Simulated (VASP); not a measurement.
# MoOs (P1) in VASP: further runs, part 2 of 2

VASP 6.6.1.

### Step 3. Single point, LDA

The input, INCAR:

```
SYSTEM = MoOs
  PREC = Accurate
  ENCUT = 520
  EDIFF = 1E-6
  ISMEAR = 1
  SIGMA = 0.05
  LREAL = .FALSE.
  LASPH = .TRUE.
  NELM = 60
  ALGO = Normal
  ISIF = 2
  LWAVE = .FALSE.
  LCHARG = .FALSE.
  NBANDS = 18
```

The input, KPOINTS:

```
Automatic mesh
0
G
  9 9 5
  0 0 0
```

The input, POSCAR:

```
MoOs
1.0
    2.7817556900      0.0000000000      0.0000000000
   -1.3908778400      2.4090710900      0.0000000000
    0.0000000000      0.0000000000      4.5070550000
Mo Os
1 1
Direct
    0.7264946302      0.3630230185      0.4667651750
    0.3488138551      0.6924595695     -0.0170306168
```

Potentials or basis: VASP PAW LDA potentials, release 64 (Mo_sv, Os).

On the command line:

```
$ cat potpaw_LDA.64/Mo_sv/POTCAR potpaw_LDA.64/Os/POTCAR > POTCAR
$ mpirun -np 1 vasp_std > vasp.out
```

OUTCAR:

```text
SYSTEM = MoOs
   PREC = Accurate
   ENCUT = 520
   EDIFF = 1E-6
   ISMEAR = 1
   LREAL = .FALSE.
   LASPH = .TRUE.
   NELM = 60
   ISIF = 2

 ion  position               nearest neighbor table
   1  0.726  0.363  0.467-   2 2.65   2 2.72   2 2.77   2 2.77   2 2.83   2 2.88
   2  0.349  0.692  0.983-   1 2.65   1 2.72   1 2.77   1 2.77   1 2.83   1 2.88

  LATTYP: Found a hexagonal cell.
 ALAT       =     2.7817556900
 C/A-ratio  =     1.6202195672

  Lattice vectors:

 A1 = (   2.7817556900,   0.0000000000,   0.0000000000)
 A2 = (  -1.3908778400,   2.4090710900,   0.0000000000)
 A3 = (   0.0000000000,   0.0000000000,   4.5070550000)

Analysis of symmetry for initial positions (statically):
=====================================================================
 Subroutine PRICEL returns:
 Original cell was already a primitive cell.

 Routine SETGRP: Setting up the symmetry group for a
 hexagonal supercell.

 Subroutine GETGRP returns: Found  1 space group operations
 (whereof  1 operations were pure point group operations)
 out of a pool of 24 trial point group operations.

The static configuration has the point symmetry C_1 .

Analysis of symmetry for dynamics (positions and initial velocities):
=====================================================================
 Subroutine PRICEL returns:
 Original cell was already a primitive cell.

 Routine SETGRP: Setting up the symmetry group for a
 hexagonal supercell.

 Subroutine GETGRP returns: Found  1 space group operations
 (whereof  1 operations were pure point group operations)
 out of a pool of 24 trial point group operations.

The dynamic configuration has the point symmetry C_1 .

 Subroutine INISYM returns: Found  1 space group operations
 (whereof  1 operations are pure point group operations),
 and found     1 'primitive' translations

----------------------------------------------------------------------------------------

                                     Primitive cell

  volume of cell :      30.2038

  direct lattice vectors                    reciprocal lattice vectors
     2.781755690  0.000000000  0.000000000     0.359485200  0.207548877  0.000000000
    -1.390877840  2.409071090  0.000000000     0.000000000  0.415097755  0.000000000
     0.000000000  0.000000000  4.507055000     0.000000000  0.000000000  0.221874373

  length of vectors
     2.781755690  2.781755683  4.507055000     0.415097754  0.415097755  0.221874373

  position of ions in fractional coordinates (direct lattice)
     0.726494630  0.363023019  0.466765175
     0.348813855  0.692459570  0.982969383

  ion indices of the primitive-cell ions
   primitive index   ion index
                 1           1
                 2           2

----------------------------------------------------------------------------------------

 KPOINTS: Automatic mesh

Automatic generation of k-mesh.
 Grid dimensions read from file:
 generate k-points for:    9    9    5

 Generating k-lattice:

  Cartesian coordinates                     Fractional coordinates (reciprocal lattice)
     0.039942800  0.023060986  0.000000000     0.111111111  0.000000000  0.000000000
     0.000000000  0.046121973  0.000000000     0.000000000  0.111111111  0.000000000
     0.000000000  0.000000000  0.044374875     0.000000000  0.000000000  0.200000000

  Length of vectors
     0.046121973  0.046121973  0.044374875

  Shift w.r.t. Gamma in fractional coordinates (k-lattice)
     0.000000000  0.000000000  0.000000000

 Subroutine IBZKPT returns following result:
 ===========================================

 Found    203 irreducible k-points:

 Following reciprocal coordinates:
            Coordinates               Weight
  0.000000  0.000000  0.000000      1.000000
  0.111111  0.000000  0.000000      2.000000
  0.000000  0.111111  0.000000      2.000000
 -0.111111  0.111111  0.000000      2.000000
  0.222222 -0.000000  0.000000      2.000000
  0.000000  0.222222  0.000000      2.000000
[... 16 lines left out ...]
  0.333333  0.111111  0.000000      2.000000
 -0.111111  0.444444  0.000000      2.000000
 [... further k-points ...]
   k-points           NKPTS =    203   k-points in BZ     NKDIM =    203   number of bands    NBANDS=     18
   number of dos      NEDOS =    301   number of ions     NIONS =      2
   total plane-waves  NPLWV =  20736
   dimension x,y,z NGX =    24 NGY =   24 NGZ =   36
   dimension x,y,z NGXF=    48 NGYF=   48 NGZF=   72
   ions per type =               1   1
   NGX,Y,Z   is equivalent  to a cutoff of  14.34, 14.34, 13.28 a.u.
   NGXF,Y,Z  is equivalent  to a cutoff of  28.69, 28.69, 26.56 a.u.
 SYSTEM =  MoOs
   PREC   = accura    normal or accurate (medium, high low for compatibility)
   ISTART =      0    job   : 0-new  1-cont  2-samecut
   ICHARG =      2    charge: 1-file 2-atom 10-const
   ISPIN  =      1    spin polarized calculation?
   LNONCOLLINEAR =      F non collinear calculations
   LSORBIT =      F    spin-orbit coupling
   LASPH  =      T    aspherical Exc in radial PAW
   ENCUT  =  520.0 eV  38.22 Ry    6.18 a.u.   5.17  5.17  8.38*2*pi/ulx,y,z
   NELM   =     60;   NELMIN=  2; NELMDL= -5     # of ELM steps
   EDIFF  = 0.1E-05   stopping-criterion for ELM
   LREAL  =      F    real-space projection
   EDIFFG = 0.1E-04   stopping-criterion for IOM
   NSW    =      0    number of steps for IOM
   IBRION =     -1    ionic relax: 0-MD 1-quasi-New 2-CG
   NFREE  =      0    steps in history (QN), initial steepest desc. (CG)
   ISIF   =      2    stress and relaxation
   ISYM   =      2    0-nonsym 1-usesym 2-fastsym
   POTIM  = 0.5000    time-step for ionic-motion
   TEBEG  =    0.0;   TEEND  =   0.0 temperature during run
   PSTRESS=    0.0 pullay stress
   NELECT =      22.0000    total number of electrons
   NUPDOWN=      -1.0000    fix difference up-down
   EMIN   =  10.00;   EMAX   =-10.00  energy-range for DOS
   EFERMI =   0.00;   METHOD = LEGACY
   ISMEAR =     1;   SIGMA  =   0.05  broadening in eV -4-tet -1-fermi 0-gaus
   EFERMI_NEDOS =   21; number of points for ismear=-14 and -15
   IALGO  =     38    algorithm
   IMIX   =      4    mixing-type and parameters
     AMIX     =   0.40;   BMIX     =  1.00
     AMIX_MAG =   1.60;   BMIX_MAG =  1.00
  volume/ion in A,a.u.               =      15.10       101.91
  Fermi-wavevector in a.u.,A,eV,Ry     =   1.472975  2.783518 29.519934  2.169654
  Thomas-Fermi vector in A             =   2.587924
   LORBIT       =      0    0 simple, 1 ext, 2 COOP (PROOUT), +10 PAW based schemes
   GGA     = CA    functional components
   LHFCALC =     F    Hartree Fock is set to
   AEXX    =    0.0000 exact exchange contribution
   IVDW    =     0    specifies the selected vdW correction
   LEPSILON=     F    determine dielectric tensor
   LRPA    =     F    only Hartree local field effects (RPA)
 non-spin polarized calculation
 Methfessel and Paxton  Order N= 1 SIGMA  =   0.05
  energy-cutoff  :      520.00
  volume of cell :       30.20
 maximum number of plane-waves:       827
 NGX is ok and might be reduce to    24
   NGX = 11   NGY = 11   NGZ = 17

 number of electron      21.9999999 magnetization

 Free energy of the ion-electron system (eV)
  ---------------------------------------------------
  ext. energy  EPLUGINS =         0.00000000
  ---------------------------------------------------
  free energy    TOTEN  =       -24.55034815 eV

  energy without entropy =      -24.55016517  energy(sigma->0) =      -24.55028716

 E-fermi :  10.3136     XC(G=0): -13.7603

 val. band max:       10.3131702831   @ k =   0.4444   0.2222  -0.4000
 cond. band min:      10.3138484649   @ k =  -0.3333  -0.2222   0.4000
 fundamental gap:      0.0006781818
 Fermi energy:        10.3135977657

 k-point     1 :       0.0000    0.0000    0.0000
  band No.  band energies     occupation
      1     -50.1414      2.00000
      2     -24.4901      2.00000
      3     -23.7499      2.00000
      4     -23.7354      2.00000
      5       1.5112      2.00000
      6       4.5908      2.00000
[... 10 lines left out ...]
     17      20.2465      0.00000
     18      24.1039      0.00000
[... 463 lines left out ...]
 k-point    24 :      -0.1111    0.4444    0.0000
  band No.  band energies     occupation
      1     -49.9694      2.00000
      2     -24.7665      2.00000
      3     -24.3389      2.00000
      4     -24.0664      2.00000
      5       4.8037      2.00000
      6       5.6350      2.00000
[... 10 lines left out ...]
     17      20.0769      0.00000
     18      21.6712      0.00000

 [... further k-points ...]

------------------------ aborting loop because EDIFF is reached ----------------------------------------

  FORCE on cell =-STRESS in cart. coord.  units (eV):
  Direction    XX          YY          ZZ          XY          YZ          ZX
  --------------------------------------------------------------------------------------
  -------------------------------------------------------------------------------------
  Total       -2.8343266     -2.8363790     -2.5213175      0.2224634     -0.0353651     -0.2705385
  in kB     -150.3484694   -150.4573397   -133.7447245     11.8006960     -1.8759597    -14.3508702
  external PRESSURE =    -144.8501779 kB  Pullay stress =       0.0000000 kB

 VOLUME and BASIS-vectors are now :
 -----------------------------------------------------------------------------
  energy-cutoff  :      520.00
  volume of cell :       30.20
      direct lattice vectors                 reciprocal lattice vectors
     2.781755690  0.000000000  0.000000000     0.359485200  0.207548877  0.000000000
    -1.390877840  2.409071090  0.000000000     0.000000000  0.415097755  0.000000000
     0.000000000  0.000000000  4.507055000     0.000000000  0.000000000  0.221874373

 POSITION                                       TOTAL-FORCE (eV/Angst)
 -----------------------------------------------------------------------------------
      1.51601      0.87455      2.10374        -0.497085      0.003452      0.290428
      0.00719      1.66818      4.43030         0.497085     -0.003452     -0.290428
 -----------------------------------------------------------------------------------
    total drift:                               -0.000004      0.000002      0.000211

  FREE ENERGIE OF THE ION-ELECTRON SYSTEM (eV)
  ---------------------------------------------------
  free  energy   TOTEN  =       -24.5503481529 eV

  energy  without entropy=      -24.5501651722  energy(sigma->0) =      -24.55028716
```

stdout:

```text
POSCAR found type information on POSCAR MoOs
 POSCAR found :  2 types and       2 ions
 scaLAPACK will be used
 LDA part: xc-table for (Slater(with rela. corr.)+CA(PZ))
 , standard interpolation
 POSCAR, INCAR and KPOINTS ok, starting setup
 FFT: planning ... GRIDC
 FFT: planning ... GRID_SOFT
 FFT: planning ... GRID
 WAVECAR not read
 entering main loop
```

Run time: 92 s. Hardware: 1 thread of Intel Xeon Platinum 8488C (Sapphire Rapids), shared host; peak memory 0.23 GiB.

Results:

```yaml
Free_energy: -24.5503 eV
Pressure: -14.5 GPa
Largest_force: 0.576 eV/Å
Band_gap_on_the_k_mesh: zero (bands 11 and 12 overlap by 2.42 eV)
```

Forces in eV/Å, atoms in the order of the input:
```
Mo  -0.497  0.003  0.290
Os   0.497 -0.003 -0.290
```

Stress tensor (GPa, compression positive):
```
-15.03   1.18  -1.44
  1.18 -15.05  -0.19
 -1.44  -0.19 -13.37
```

Caveat: the cell stands under tension; spin-orbit coupling is left out, which moves the levels of the heavy elements.
